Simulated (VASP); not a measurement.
Crystal: YTe.

```
Y Te
1.0
     4.10909    0.00000    0.00000
    -2.05455    3.55858    0.00000
     0.00000    0.00000    4.06167
Y Te
1 1
Cartesian
  0.0000 0.0000 0.0000
  0.0000 2.3724 2.0308
```

```yaml
Program: VASP 6.6.1
Task: relaxation of cell and atoms
Functional: LDA
Potentials_or_basis: VASP PAW LDA potentials, release 64 (Y_sv, Te)
Cutoff: 500 eV
k_mesh: 6 × 6 × 5
Occupations: fermi-dirac, width 0.05 eV
Spin: no spin polarisation
```

At the start: pressure -4.3 GPa; volume 29.70 Å³/atom.

Problem. Where does the relaxation end?

Solution. Over 6 steps the energy falls by 29.1 meV/atom and the volume is 27.62 Å³/atom (-7.0 %); space group P-6m2 (No. 187, to 0.1 Å) before and after.

The path:
```csv
step,energy change (eV),largest force (eV/Å),pressure (GPa),volume (Å³)
1,0.0000,0.0000,-4.35,59.39
2,-0.0243,0.0000,4.01,52.73
3,-0.0575,0.0000,-0.06,55.46
4,-0.0575,0.0000,0.04,55.38
5,-0.0581,0.0000,0.07,55.31
6,-0.0583,0.0000,0.09,55.24
```

Final structure:
```xyz
2
Lattice="4.0035 0.0000 0.0000 -2.0018 3.4671 0.0000 0.0000 0.0000 3.9799" Properties=species:S:1:pos:R:3 pbc="T T T"
Y    -2.0018    3.4671    0.0000
Te    0.0000    2.3114    1.9899
```

Caveat: an odd number of electrons without spin polarisation forces a metal; a magnetic or distorted state may lie lower.

The LDA cell relaxation behind this (2 atoms in its input) took 74 s on one MPI rank of Intel Xeon (Emerald Rapids). Launch command: `mpirun -np 1 vasp_std > vasp.out`. The host was shared with other jobs.
